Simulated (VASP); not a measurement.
# PdS2: single point with LDA+U

The system is PdS2.

```
Pd S
1.0
     0.00000    2.95401    2.95401
     2.95401    0.00000    2.95401
     2.95401    2.95401    0.00000
Pd S
1 2
Cartesian
  0.0000 0.0000 0.0000
  1.4770 1.4770 1.4770
  4.4310 4.4310 4.4310
```

```
Program             : VASP 6.6.1
Task                : single point
Functional          : LDA
Potentials or basis : VASP PAW LDA potentials, release 64 (Pd, S)
Cutoff              : 500 eV
k mesh              : 6 × 6 × 6
Occupations         : gaussian, width 0.05 eV
Spin                : collinear spin, zero start
Starting moments    : [0.0, 0.0, 0.0] μB
Fixed moment        : 0 μB
Hubbard terms       : Pd d U = 3.0 eV, J = 0.9 eV
```

```json
{"Pressure": "-5.9 GPa", "Net moment": "0.00 μB per cell", "Valence electrons inside the program's atomic spheres": "Pd 9.58; S 3.53"}
```

Eigenvalues of the final occupation matrices:
```
    site  spin  trace               eigenvalues
site 1 d     1   4.34  0.83 0.83 0.83 0.92 0.92
site 1 d     2   4.34  0.83 0.83 0.83 0.92 0.92
```

It took 51 s on 1 thread of Intel Xeon 8481C (shared host), peak memory 0.17 GiB.

Caveat: the cell stands under tension; the total moment is fixed, so each spin has its own Fermi level.
